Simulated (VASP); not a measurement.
## Ti2Ge: single point with PBE

Ti2Ge:

```
CELL_PARAMETERS angstrom
4.66496 0.00000 0.00000
-2.33248 4.03998 0.00000
0.00000 0.00000 2.77917
ATOMIC_POSITIONS crystal
Ti 0.33333 0.66667 0.00000
Ti 0.66667 0.33333 0.00000
Ge 0.00000 0.00000 0.00000
```

The cell was generated, and may not be a known phase.

* Program: VASP 6.6.1
* Task: single point
* Functional: PBE
* Potentials or basis: VASP PAW PBE potentials, release 64 (Ti_sv, Ge_d)
* Cutoff: 500 eV
* k mesh: 6 × 6 × 4
* Occupations: gaussian, width 0.1 eV
* Spin: no spin polarisation
* Dipole correction: no
* Further INCAR settings: ALGO = Normal; EDIFF = 1e-06; NBANDS = 26

The pressure is 0.1 GPa. The band gap on the k mesh is zero (bands 19 and 20 overlap by 0.42 eV).

Stress tensor (GPa, compression positive):
```
 0.20  0.00  0.00
 0.00  0.20  0.00
 0.00  0.00 -0.22
```

Levels at points of the mesh, in eV from the Fermi level:
```tsv
k point	band 15	band 16	band 17	band 18	band 19	band 20	band 21	band 22	band 23	band 24
(0.00, 0.00, 0.00)	-3.24	-3.24	-1.70	-0.07	0.20	0.20	1.23	2.18	2.18	3.23
(0.50, 0.00, 0.00)	-5.01	-2.63	-1.72	-0.75	-0.26	-0.11	2.00	2.05	2.12	2.62
(0.00, 0.00, 0.50)	-3.97	-1.29	-1.29	-0.99	-0.99	0.86	0.86	1.20	1.20	2.63
(0.50, 0.00, 0.50)	-4.14	-2.05	-1.62	-0.69	-0.60	-0.03	1.09	1.79	2.05	2.63
```

Wall time 21 s on 1 thread of Intel Xeon 8481C, with other jobs on the host, peak memory 0.17 GiB.

Caveat: the k points lie up to 0.57 Å⁻¹ apart.
